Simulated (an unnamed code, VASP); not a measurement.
**Two plane-wave programs on SiNi2**

```
Si Ni
1.0
     5.02125    0.00000    0.00000
     0.00000    3.73013    0.00000
     0.00000    0.00000    7.07700
Si Ni
4 8
Direct
  0.28674 0.25000 0.38529
  0.21326 0.75000 0.88529
  0.78674 0.25000 0.11471
  0.71326 0.75000 0.61471
  0.95935 0.25000 0.79602
  0.54065 0.75000 0.29602
  0.45935 0.25000 0.70398
  0.04065 0.75000 0.20398
  0.33038 0.25000 0.06026
  0.16962 0.75000 0.56026
  0.83038 0.25000 0.43974
  0.66962 0.75000 0.93974
```

Alike in both runs: functional PBE; k mesh 8 × 10 × 6; occupations gaussian, width 0.1 eV; no spin polarisation.

The unnamed code relaxed the structure, and its values are those at the end. VASP's run is a single point on that final structure, the one shown.

|  | VASP | unnamed code |
| --- | --- | --- |
| version | VASP 6.6.1 | unnamed code |
| potentials or method | VASP PAW PBE potentials, release 64 (Si, Ni) | scalar-relativistic, plane waves, PAW |
| plane-wave cutoff (eV) | 520 | 420 |
| valence electrons in the cell | 96 | 160 |

|  | VASP | unnamed code | unnamed code less VASP |
| --- | --- | --- | --- |
| gap on the k mesh at the Fermi level (eV) | none | none | - |
| pressure (GPa) | 0.0 | 0.0 | -0.04 |
| rms of the force components (eV/Å) | 0.003 | 0.002 | -0.0009 |

A gap of «none» marks a metal or a gap that the smearing closes. The functional is the same, so the differences come from potentials, cutoffs and numerics. VASP's potentials hold 96 valence electrons a cell and the unnamed code's 160, so a difference there can come from the potentials and not from the codes.

Run times:

|  | unnamed code | VASP |
| --- | --- | --- |
| wall time | 142 s | not given |
| run on | 4 threads | 1 core |
| processor | Arm Neoverse V1 | Intel Xeon 6975P-C (Granite Rapids) |
| launch command | `dft run input.yaml --threads 4 --pin off --max-ram 8192MiB --backend cpu --events-out ev --progress --plain --runs-dir out` | `mpirun -np 1 vasp_std > vasp.out` |

Each run was timed once on a host shared with other jobs, which can slow it. The unnamed code's time covers its whole relaxation, of 5 steps. The unnamed code was a development build.
